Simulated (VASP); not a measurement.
Set up this calculation in VASP 6.6.1, as the native input.

- Task: single point
- Functional: PBE
- Potentials or basis: VASP PAW PBE potentials, release 64 (F)
- Cutoff: 520 eV
- k mesh: 1 × 1 × 1
- Occupations: fermi-dirac, width 0.05 eV
- Spin: collinear spin
- Starting moments: [1.0] μB
- Dipole correction: no
- Further INCAR settings: ALGO = Normal; EDIFF = 1e-06; NBANDS = 14

The structure of F lies in POSCAR:

```
F
1.0
   10.0000000000      0.0000000000      0.0000000000
    0.0000000000     10.0000000000      0.0000000000
    0.0000000000      0.0000000000     10.0000000000
F
1
Direct
    0.0000000000      0.0000000000      0.0000000000
```

These files were run (other wordings do the same):

INCAR

```
SYSTEM = F
  PREC = Accurate
  ENCUT = 520
  EDIFF = 1E-6
  ISMEAR = -1
  SIGMA = 0.05
  LREAL = .False.
  LASPH = .True.
  NELM = 200
  ALGO = Normal
  ISIF = 2
  LWAVE = .False.
  LCHARG = .True.
  ISPIN = 2
  MAGMOM = 1
  LORBIT = 11
  GGA = PE
  LELF = .True.
  LVHAR = .True.
  NBANDS = 14
  GGA_COMPAT = .False.
```

KPOINTS

```
Automatic mesh
0
Gamma
  1 1 1
  0 0 0
```

Potentials or basis: VASP PAW PBE potentials, release 64 (F).

The run is started by

```sh
$ cat potpaw_PBE.64/F/POTCAR > POTCAR
$ mpirun -np 1 vasp_gam > vasp.out
```

Results of the run:

```json
{
  "Gap between the frontier levels": "zero (filled and empty bands touch)",
  "Net moment": "1.00 μB per cell",
  "Site moments": "F +0.85 μB",
  "Valence electrons inside the program's atomic spheres": "F 5.75"
}
```

Run time: 120 s on 1 thread of Intel(R) Xeon(R) Platinum 8259CL CPU @ 2.50GHz (Skylake/Cascade Lake), with other jobs on the host, peak memory 1.2 GiB.
